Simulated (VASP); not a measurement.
A run of VASP 6.6.1 is set up as follows.

INCAR

```
SYSTEM = MgSe
PREC = Accurate
ENCUT = 600
EDIFF = 1E-6
ISMEAR = 0
SIGMA = 0.05
LREAL = .FALSE.
LASPH = .TRUE.
NELM = 120
ALGO = Normal
ISIF = 2
LWAVE = .FALSE.
LCHARG = .FALSE.
GGA = PS
NBANDS = 16
GGA_COMPAT = .FALSE.
```

The input KPOINTS:

```
regular mesh
0
G
  6 6 4
  0 0 0
```

The input POSCAR:

```
MgSe
1.0
    4.1652712019      0.0000000000      0.0000000000
   -2.0826356009      3.6072306745      0.0000000000
    0.0000000000      0.0000000000      6.9626673410
Mg Se
2 2
Direct
    0.6666666667      0.3333333333      0.5270945305
    0.3333333333      0.6666666667      1.0270945305
    0.6666666667      0.3333333333      0.8773908112
    0.3333333333      0.6666666667      0.3773908112
```

Potentials or basis: VASP PAW PBE potentials, release 64 (Mg, Se).

The run is started by

```sh
$ cat potpaw_PBE.64/Mg/POTCAR potpaw_PBE.64/Se/POTCAR > POTCAR
$ mpirun -np 1 vasp_std > vasp.out
```

Question: Predict the largest force.

Answer: 0.935 eV/Å.

Question: Estimate the pressure.

Answer: 0.3 GPa.

Question: What does it give for the band gap on the k mesh?

Answer: 2.37 eV.

Stress tensor (GPa, compression positive):
```
-0.99  0.00  0.00
 0.00 -0.99  0.00
 0.00  0.00  2.87
```

Caveat: the PAW data sets were made with another functional, which shifts forces and pressure a little.

The PBEsol single point behind this (4 atoms in its input) took 20 s on one MPI rank of Intel Xeon 6975P-C (Granite Rapids). The host was shared with other jobs, which can slow a run.
